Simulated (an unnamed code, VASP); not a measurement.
## SbAs in VASP and in the unnamed code

```
CELL_PARAMETERS angstrom
3.89200 0.00000 0.00000
-1.94600 3.37057 0.00000
0.00000 0.00000 28.00000
ATOMIC_POSITIONS crystal
As 0.33333 0.66667 0.52325
Sb 0.66667 0.33333 0.47675
```

Alike in both runs: task single point; functional PBE; dispersion D3(BJ); k mesh 9 × 9 × 1; occupations gaussian, width 0.02 eV; no spin polarisation.

|  | VASP | unnamed code |
| --- | --- | --- |
| version | VASP 6.6.1 | unnamed code |
| potentials or method | VASP PAW PBE potentials, release 64 (As, Sb), cutoff 400 eV | scalar-relativistic, plane waves, PAW |
| valence electrons in the cell | 10 | 30 |

```csv
,VASP,unnamed code,unnamed code less VASP
gap on the k mesh at the Fermi level (eV),0.89,0.99,+0.101
least direct gap on the mesh (eV),0.96,1.06,+0.095
rms of the force components (eV/Å),1.312,1.231,-0.0806
```

Atom by atom the forces differ by 0.081 eV/Å (rms over components). VASP's potentials hold 10 valence electrons a cell and the unnamed code's 30, so a difference there can come from the potentials and not from the codes.

Neither program's run includes spin-orbit coupling.

Cost of the runs:

|  | VASP | unnamed code |
| --- | --- | --- |
| wall time | not given | 7 s |
| run on | 1 core | 1 thread |
| processor | Intel Xeon 6975P-C (Granite Rapids) | Intel Xeon Platinum 8375C (Ice Lake) |
| launch command | `mpirun -np 1 vasp_std > vasp.out` | `dft run input.yaml --threads 1 --pin off --max-ram 3072MiB --backend cpu --events-out ev --progress --plain --runs-dir out` |

Each run was timed once on a host shared with other jobs, which can slow it. A run may also have computed things that aren't shown. The unnamed code was a development build.
